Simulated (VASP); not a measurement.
Crystal: Cs2KCrTe6.

```
K Cr Te Cs
1.0
     0.00000    5.35628    5.35628
     5.35628    0.00000    5.35628
     5.35628    5.35628    0.00000
K Cr Te Cs
1 1 6 2
Direct
  0.50000 0.50000 0.50000
  0.00000 0.00000 0.00000
  0.78500 0.21500 0.21500
  0.21500 0.78500 0.21500
  0.21500 0.78500 0.78500
  0.78500 0.21500 0.78500
  0.21500 0.21500 0.78500
  0.78500 0.78500 0.21500
  0.25000 0.25000 0.25000
  0.75000 0.75000 0.75000
```

Program: VASP 6.6.1. Alike in all runs: task single point; no spin polarisation; cell as given; k mesh 3 × 3 × 3; cutoff (eV) 520.

**Question.** Order these runs on this cell by their pressure, lowest first.
A. level PBE; potentials or basis VASP PAW PBE potentials, release 64 (K_sv, Cr_pv, Te, Cs_sv); smearing methfessel-paxton 0.0199 eV
B. level RPBE; potentials or basis VASP PAW PBE potentials, release 64 (K_sv, Cr_pv, Te, Cs_sv); smearing methfessel-paxton 0.0199 eV
C. level LDA+U; potentials or basis VASP PAW LDA potentials, release 64 (K_sv, Cr_pv, Te, Cs_sv); U Cr d U = 4.0 eV; smearing methfessel-paxton 0.01 eV

**Answer.** C (11.1 GPa), A (15.4 GPa), B (17.2 GPa).

Caveats: the cell stands under pressure; the run has no spin polarisation; the PAW data sets were made with another functional, which shifts forces and pressure a little (at least some runs); U without spin polarisation on a metal has little footing (at least some runs); the U is typed as a test and isn't derived for this compound (at least some runs).

Wall time of the runs with 10 atoms in the input: LDA+U single point, 4.2 min; RPBE single point, 5.6 min; PBE single point, 6 min. They ran on one MPI rank of Intel Xeon 8259CL. Launch command: `mpirun -np 1 vasp_std > vasp.out`. The times give a sense of scale, and aren't a controlled comparison. The hosts were shared with other jobs.
